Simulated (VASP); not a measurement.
# Ir (P-1) in VASP: settings compared

Aim: see how the results for Ir move with the level of theory and the settings. Levels: r2SCAN, r2SCAN+D4. Tasks: single point.

Everything below comes from runs of VASP 6.6.1. Logs are shortened: lines on timing, memory, paths and dates and some standing lists are left out, and cuts for length are marked.

## (1) The cell of the first run

The typed cell holds 1 atom: a = 2.718 Å, b = 2.716 Å, c = 2.724 Å, α = 59.93°, β = 59.99°, γ = 59.94°.

## (2) Single point, r2SCAN

POSCAR

```
Ir
1.0
    0.0016597495      1.9226566274      1.9213825906
    1.9216934818      0.0035407957      1.9195579564
    1.9265181020      1.9257282906     -0.0011905574
Ir
1
Direct
    0.0000000000      0.0000000000      0.0000000000
```

INCAR.step1

```
SYSTEM = Ir
ALGO     = Normal         ! electronic algorithm
EDIFF    = 1E-5           ! SCF threshold, eV
ENCUT    = 620            ! plane-wave cutoff, eV
GGA      = PE             ! functional
GGA_COMPAT= .FALSE.      
ISMEAR   = -1             ! smearing method
LASPH    = .TRUE.         ! aspherical terms in the spheres
LCHARG   = .FALSE.        ! write CHGCAR
LREAL    = .FALSE.        ! projectors in reciprocal space
LWAVE    = .TRUE.         ! write WAVECAR
NBANDS   = 14             ! bands
NELM     = 120            ! most SCF steps
PREC     = Accurate       ! precision mode
SIGMA    = 0.05           ! smearing width, eV
```

INCAR.step2

```
SYSTEM = Ir
ALGO     = Normal         ! electronic algorithm
EDIFF    = 1E-6           ! SCF threshold, eV
ENCUT    = 620            ! plane-wave cutoff, eV
GGA_COMPAT= .FALSE.      
ISIF     = 2              ! what is computed and relaxed
ISMEAR   = -1             ! smearing method
ISTART   = 1            
LASPH    = .TRUE.         ! aspherical terms in the spheres
LCHARG   = .FALSE.        ! write CHGCAR
LMIXTAU  = .TRUE.       
LREAL    = .FALSE.        ! projectors in reciprocal space
LWAVE    = .FALSE.        ! write WAVECAR
METAGGA  = R2SCAN         ! meta-GGA
NBANDS   = 14             ! bands
NELM     = 120            ! most SCF steps
PREC     = Accurate       ! precision mode
SIGMA    = 0.05           ! smearing width, eV
```

KPOINTS

```
k-points
0
G
  12 13 11
  0 0 0
```

Potentials or basis: VASP PAW PBE potentials, release 64 (Ir_sv_GW).

Command:

```bash
> cat potpaw_PBE.64/Ir_sv_GW/POTCAR > POTCAR
> cp INCAR.step1 INCAR
> mpirun -np 1 vasp_std > vasp.out
> cp INCAR.step2 INCAR
> mpirun -np 1 vasp_std > vasp.out
```

OUTCAR:

```text
SYSTEM = Ir
   EDIFF = 1E-6
   ENCUT = 620
   ISIF = 2
   ISMEAR = -1
   ISTART = 1
   LASPH = .TRUE.
   LREAL = .FALSE.
   METAGGA = R2SCAN
   NELM = 120
   PREC = Accurate

 ion  position               nearest neighbor table
   1  0.000  0.000  0.000-

  LATTYP: Found a triclinic cell.
 ALAT       =     4.7017014794
 B/A-ratio  =     0.5773844625
 C/A-ratio  =     0.5793540650
 COS(alpha) =     0.0004444094
 COS(beta)  =     0.2896805756
 COS(gamma) =     0.8656574880

  Lattice vectors:

 A1 = (   3.8417272141,  -1.9155750360,   1.9177333222)
 A2 = (   1.9200337323,  -1.9191158317,  -0.0018246342)
 A3 = (   1.9265181020,   1.9257282906,  -0.0011905574)

Analysis of symmetry for initial positions (statically):
=====================================================================
 Subroutine PRICEL returns:
 Original cell was already a primitive cell.

 Routine SETGRP: Setting up the symmetry group for a
 triclinic supercell.

 Subroutine GETGRP returns: Found  2 space group operations
 (whereof  2 operations were pure point group operations)
 out of a pool of  2 trial point group operations.

The static configuration has the point symmetry S_2 .

Analysis of symmetry for dynamics (positions and initial velocities):
=====================================================================
 Subroutine PRICEL returns:
 Original cell was already a primitive cell.

 Routine SETGRP: Setting up the symmetry group for a
 triclinic supercell.

 Subroutine GETGRP returns: Found  2 space group operations
 (whereof  2 operations were pure point group operations)
 out of a pool of  2 trial point group operations.

The dynamic configuration has the point symmetry S_2 .

 Subroutine INISYM returns: Found  2 space group operations
 (whereof  2 operations are pure point group operations),
 and found     1 'primitive' translations

----------------------------------------------------------------------------------------

                                     Primitive cell

  volume of cell :      14.2056

  direct lattice vectors                    reciprocal lattice vectors
     0.001659750  1.922656627  1.921382591    -0.260217061  0.260484544  0.260026068
     1.921693482  0.003540796  1.919557956     0.260625249 -0.260571078  0.260518723
     1.926518102  1.925728291 -0.001190557     0.259322792  0.259694110 -0.260090320

  length of vectors
     2.718146854  2.716177668  2.723949864     0.450753450  0.451323401  0.449818092

  position of ions in fractional coordinates (direct lattice)
     0.000000000  0.000000000  0.000000000

  ion indices of the primitive-cell ions
   primitive index   ion index
                 1           1

----------------------------------------------------------------------------------------

 KPOINTS: k-points

Automatic generation of k-mesh.
 Grid dimensions read from file:
 generate k-points for:   12   13   11

 Generating k-lattice:

  Cartesian coordinates                     Fractional coordinates (reciprocal lattice)
    -0.021684755  0.021707045  0.021668839     0.083333333  0.000000000 -0.000000000
     0.020048096 -0.020043929  0.020039902     0.000000000  0.076923077  0.000000000
     0.023574799  0.023608555 -0.023644575    -0.000000000  0.000000000  0.090909091

  Length of vectors
     0.037562788  0.034717185  0.040892554

  Shift w.r.t. Gamma in fractional coordinates (k-lattice)
     0.000000000  0.000000000  0.000000000

 Subroutine IBZKPT returns following result:
 ===========================================

 Found    859 irreducible k-points:

 Following reciprocal coordinates:
            Coordinates               Weight
  0.000000  0.000000  0.000000      1.000000
  0.083333 -0.000000 -0.000000      2.000000
  0.166667  0.000000 -0.000000      2.000000
  0.250000  0.000000  0.000000      2.000000
  0.333333 -0.000000 -0.000000      2.000000
  0.416667 -0.000000 -0.000000      2.000000
[... 16 lines left out ...]
  0.250000  0.153846  0.000000      2.000000
  0.333333  0.153846 -0.000000      2.000000
 [... further k-points ...]
   k-points           NKPTS =    859   k-points in BZ     NKDIM =    859   number of bands    NBANDS=     14
   number of dos      NEDOS =    301   number of ions     NIONS =      1
   total plane-waves  NPLWV =  13824
   dimension x,y,z NGX =    24 NGY =   24 NGZ =   24
   dimension x,y,z NGXF=    48 NGYF=   48 NGZF=   48
   ions per type =               1
   NGX,Y,Z   is equivalent  to a cutoff of  14.68, 14.69, 14.65 a.u.
   NGXF,Y,Z  is equivalent  to a cutoff of  29.36, 29.38, 29.29 a.u.
 SYSTEM =  Ir
   PREC   = accura    normal or accurate (medium, high low for compatibility)
   ISTART =      1    job   : 0-new  1-cont  2-samecut
   ICHARG =      0    charge: 1-file 2-atom 10-const
   ISPIN  =      1    spin polarized calculation?
   LNONCOLLINEAR =      F non collinear calculations
   LSORBIT =      F    spin-orbit coupling
   LASPH  =      T    aspherical Exc in radial PAW
   ENCUT  =  620.0 eV  45.57 Ry    6.75 a.u.   5.52  5.51  5.53*2*pi/ulx,y,z
   NELM   =    120;   NELMIN=  2; NELMDL=  0     # of ELM steps
   EDIFF  = 0.1E-05   stopping-criterion for ELM
   LREAL  =      F    real-space projection
   EDIFFG = 0.1E-04   stopping-criterion for IOM
   NSW    =      0    number of steps for IOM
   IBRION =     -1    ionic relax: 0-MD 1-quasi-New 2-CG
   NFREE  =      0    steps in history (QN), initial steepest desc. (CG)
   ISIF   =      2    stress and relaxation
   ISYM   =      2    0-nonsym 1-usesym 2-fastsym
   POTIM  = 0.5000    time-step for ionic-motion
   TEBEG  =    0.0;   TEEND  =   0.0 temperature during run
   PSTRESS=    0.0 pullay stress
   NELECT =      17.0000    total number of electrons
   NUPDOWN=      -1.0000    fix difference up-down
   EMIN   =  10.00;   EMAX   =-10.00  energy-range for DOS
   EFERMI =   0.00;   METHOD = LEGACY
   ISMEAR =    -1;   SIGMA  =   0.05  broadening in eV -4-tet -1-fermi 0-gaus
   EFERMI_NEDOS =   21; number of points for ismear=-14 and -15
   IALGO  =     38    algorithm
   IMIX   =      4    mixing-type and parameters
     AMIX     =   0.40;   BMIX     =  1.00
     AMIX_MAG =   1.60;   BMIX_MAG =  1.00
  volume/ion in A,a.u.               =      14.21        95.86
  Fermi-wavevector in a.u.,A,eV,Ry     =   1.738084  3.284503 41.102340  3.020937
  Thomas-Fermi vector in A             =   2.811184
   LORBIT       =      0    0 simple, 1 ext, 2 COOP (PROOUT), +10 PAW based schemes
   METAGGA = R2SCAN    functional components
   LHFCALC =     F    Hartree Fock is set to
   AEXX    =    0.0000 exact exchange contribution
   IVDW    =     0    specifies the selected vdW correction
   LEPSILON=     F    determine dielectric tensor
   LRPA    =     F    only Hartree local field effects (RPA)
 non-spin polarized calculation
  energy-cutoff  :      620.00
  volume of cell :       14.21
 maximum number of plane-waves:       531
 NGX is ok and might be reduce to    24

 number of electron      17.0000000 magnetization

 Free energy of the ion-electron system (eV)
  ---------------------------------------------------
  ext. energy  EPLUGINS =         0.00000000
  ---------------------------------------------------
  free energy    TOTEN  =       -52.90863181 eV

  energy without entropy =      -52.90065175  energy(sigma->0) =      -52.90464178

 E-fermi :  12.5663     XC(G=0): -15.8687

 val. band max:       12.5631070359   @ k =   0.0833   0.2308   0.4545
 cond. band min:      12.5681404669   @ k =   0.0833   0.4615   0.1818
 fundamental gap:      0.0050334310
 Fermi energy:        12.5663225609

 k-point     1 :       0.0000    0.0000    0.0000
  band No.  band energies     occupation
      1     -82.4667      2.00000
      2     -38.2700      2.00000
      3     -38.2628      2.00000
      4     -38.2568      2.00000
      5       1.1260      2.00000
      6       8.5806      2.00000
      7       8.6131      2.00000
      8       8.6346      2.00000
      9      11.2910      2.00000
     10      11.3095      2.00000
     11      26.8604      0.00000
     12      32.5628      0.00000
     13      32.6461      0.00000
     14      32.6977      0.00000

 k-point     2 :       0.0833   -0.0000   -0.0000
  band No.  band energies     occupation
      1     -82.4617      2.00000
      2     -38.3236      2.00000
      3     -38.2741      2.00000
      4     -38.2658      2.00000
      5       1.4468      2.00000
      6       8.4474      2.00000
      7       8.7140      2.00000
      8       8.7670      2.00000
      9      11.2074      2.00000
     10      11.2245      2.00000
     11      27.4085      0.00000
     12      31.3786      0.00000
     13      33.1021      0.00000
     14      33.2190      0.00000

 k-point     3 :       0.1667    0.0000   -0.0000
  band No.  band energies     occupation
      1     -82.4480      2.00000
      2     -38.4802      2.00000
      3     -38.2961      2.00000
      4     -38.2873      2.00000
      5       2.3247      2.00000
      6       8.1094      2.00000
      7       8.9773      2.00000
      8       9.0417      2.00000
      9      11.1330      2.00000
     10      11.1449      2.00000
     11      28.6066      0.00000
     12      29.2993      0.00000
     13      34.6141      0.00000
     14      34.7197      0.00000

 k-point     4 :       0.2500    0.0000    0.0000
  band No.  band energies     occupation
      1     -82.4295      2.00000
      2     -38.6908      2.00000
      3     -38.3258      2.00000
      4     -38.3164      2.00000
      5       3.4236      2.00000
      6       8.0807      2.00000
      7       9.0072      2.00000
      8       9.0801      2.00000
      9      11.5014      2.00000
     10      11.5095      2.00000
     11      26.8351      0.00000
     12      29.5892      0.00000
     13      36.7737      0.00000
     14      36.8589      0.00000

 k-point     5 :       0.3333   -0.0000   -0.0000
  band No.  band energies     occupation
      1     -82.4108      2.00000
      2     -38.8972      2.00000
      3     -38.3551      2.00000
      4     -38.3452      2.00000
      5       4.1064      2.00000
      6       8.7607      2.00000
      7       8.8349      2.00000
      8       9.0287      2.00000
      9      12.3303      1.98234
     10      12.3452      1.97627
     11      24.3750      0.00000
[... 276 lines left out ...]
 k-point    22 :       0.1667    0.1538    0.0000
  band No.  band energies     occupation
      1     -82.4435      2.00000
      2     -38.4570      2.00000
      3     -38.3421      2.00000
      4     -38.3302      2.00000
      5       2.6343      2.00000
      6       7.5628      2.00000
      7       9.4571      2.00000
      8       9.4937      2.00000
      9      10.1456      2.00000
     10      11.7345      2.00000
     11      29.4261      0.00000
     12      31.0593      0.00000
     13      32.8970      0.00000
     14      33.0604      0.00000

 k-point    23 :       0.2500    0.1538    0.0000
  band No.  band energies     occupation
      1     -82.4290      2.00000
      2     -38.6022      2.00000
      3     -38.3718      2.00000
      4     -38.3649      2.00000
      5       3.5839      2.00000
      6       7.1766      2.00000
      7       9.2372      2.00000
      8       9.7855      2.00000
      9      10.6026      2.00000
     10      12.0633      1.99991
     11      29.3078      0.00000
     12      30.7130      0.00000
     13      32.9176      0.00000
     14      33.7333      0.00000

 k-point    24 :       0.3333    0.1538   -0.0000
  band No.  band energies     occupation
      1     -82.4120      2.00000
      2     -38.7797      2.00000
      3     -38.4091      2.00000
      4     -38.3971      2.00000
      5       4.5685      2.00000
      6       7.1976      2.00000
      7       8.6318      2.00000
      8       9.7527      2.00000
      9      11.9425      1.99999
     10      12.7209      0.08690
     11      26.6641      0.00000
     12      30.2863      0.00000
     13      32.4755      0.00000
     14      34.0950      0.00000

 [... further k-points ...]
[... 5 lines left out ...]
  --------------------------------------------------------------------------------------
  -------------------------------------------------------------------------------------
  Total       -0.0806828     -0.0811041     -0.0808499      0.0000162     -0.0000294     -0.0000270
  in kB       -9.0997790     -9.1472884     -9.1186210      0.0018297     -0.0033119     -0.0030413
  external PRESSURE =      -9.1218961 kB  Pullay stress =       0.0000000 kB

 VOLUME and BASIS-vectors are now :
 -----------------------------------------------------------------------------
  energy-cutoff  :      620.00
  volume of cell :       14.21
      direct lattice vectors                 reciprocal lattice vectors
     0.001659750  1.922656627  1.921382591    -0.260217061  0.260484544  0.260026068
     1.921693482  0.003540796  1.919557956     0.260625249 -0.260571078  0.260518723
     1.926518102  1.925728291 -0.001190557     0.259322792  0.259694110 -0.260090320

 POSITION                                       TOTAL-FORCE (eV/Angst)
 -----------------------------------------------------------------------------------
      0.00000      0.00000      0.00000         0.000000      0.000000     -0.000000
 -----------------------------------------------------------------------------------
    total drift:                               -0.000000      0.000000      0.000000

  FREE ENERGIE OF THE ION-ELECTRON SYSTEM (eV)
  ---------------------------------------------------
  free  energy   TOTEN  =       -52.9086318118 eV

  energy  without entropy=      -52.9006517510  energy(sigma->0) =      -52.90464178
```

Run time: 4.6 min. Hardware: 1 thread of Intel Xeon Platinum 8559C (Emerald Rapids), shared host; peak memory 0.35 GiB.

Results:

| Item | Value |
| --- | --- |
| Free energy | -52.9086 eV |
| Pressure | -0.9 GPa |
| Band gap on the k mesh | zero (an odd number of electrons rules out a gap without spin polarisation) |

Levels at points of the mesh, in eV from the Fermi level:
```csv
k point,band 4,band 5,band 6,band 7,band 8,band 9,band 10,band 11,band 12,band 13
"(0.00, 0.00, 0.00)",-50.82,-11.44,-3.99,-3.95,-3.93,-1.28,-1.26,14.29,20.00,20.08
"(0.50, 0.00, 0.00)",-50.94,-8.34,-4.15,-4.07,-0.66,0.94,0.96,7.69,14.05,19.96
```

Caveat: the PAW data sets were made with another functional, which shifts forces and pressure a little; spin-orbit coupling is left out, which moves the levels of the heavy elements.

## (3) Single point, r2SCAN+D4

This run uses another cell than the first one, of 14.11 Å³/atom.

POSCAR

```
Ir
1.0
    0.0016228802      1.9181704315      1.9169151769
    1.9172355917      0.0034962738      1.9150951788
    1.9220207007      1.9212021140     -0.0011955766
Ir
1
Direct
    0.0000000000      0.0000000000      0.0000000000
```

INCAR.step1

```
PREC     = Accurate       # precision mode
ENCUT    = 620            # plane-wave cutoff, eV
ISMEAR   = -1             # smearing method
SIGMA    = 0.05           # smearing width, eV
LREAL    = F              # projectors in reciprocal space
LASPH    = T              # aspherical terms in the spheres
NELM     = 120            # most SCF steps
NBANDS   = 14             # bands
GGA      = PE             # functional
ALGO     = Normal         # electronic algorithm
EDIFF    = 1E-5           # SCF threshold, eV
LWAVE    = T              # write WAVECAR
LCHARG   = F              # write CHGCAR
GGA_COMPAT= F
```

INCAR.step2

```
PREC     = Accurate       # precision mode
ENCUT    = 620            # plane-wave cutoff, eV
EDIFF    = 1E-6           # SCF threshold, eV
ISMEAR   = -1             # smearing method
SIGMA    = 0.05           # smearing width, eV
LREAL    = F              # projectors in reciprocal space
LASPH    = T              # aspherical terms in the spheres
NELM     = 120            # most SCF steps
ALGO     = Normal         # electronic algorithm
ISIF     = 2              # what is computed and relaxed
LWAVE    = F              # write WAVECAR
LCHARG   = T              # write CHGCAR
METAGGA  = R2SCAN         # meta-GGA
LMIXTAU  = T            
IVDW     = 13             # dispersion correction
LELF     = T              # ELF
LVHAR    = T            
VDW_S6   = 1.0          
VDW_S8   = 0.6018749    
VDW_A1   = 0.51559235   
VDW_A2   = 5.77342911   
NBANDS   = 14             # bands
ISTART   = 1            
GGA_COMPAT= F
```

KPOINTS

```
regular mesh
0
Gamma
  12 13 11
```

Potentials or basis: VASP PAW PBE potentials, release 64 (Ir_sv_GW).

Command:

```bash
> cat potpaw_PBE.64/Ir_sv_GW/POTCAR > POTCAR
> cp INCAR.step1 INCAR
> mpirun -np 1 vasp_std > vasp.out
> cp INCAR.step2 INCAR
> mpirun -np 1 vasp_std > vasp.out
```

Run time: 4.4 min. Hardware: 1 thread of Intel Xeon 6975P-C (Granite Rapids), shared host; peak memory 0.35 GiB.

It converged, with:

```yaml
Free_energy: -53.2071 eV
Pressure: -0.9 GPa
Band_gap_on_the_k_mesh: zero (an odd number of electrons rules out a gap without spin polarisation)
Dispersion_energy_per_atom: -0.299 eV
```

Levels at points of the mesh, in eV from the Fermi level:
```tsv
k point	band 6	band 7	band 8	band 9	band 10	band 11
(0.00, 0.00, 0.00)	-4.03	-4.00	-3.97	-1.29	-1.27	14.27
(0.50, 0.00, 0.00)	-4.19	-4.12	-0.68	0.95	0.97	7.76
```

Caveat: the PAW data sets were made with another functional, which shifts forces and pressure a little; spin-orbit coupling is left out, which moves the levels of the heavy elements.
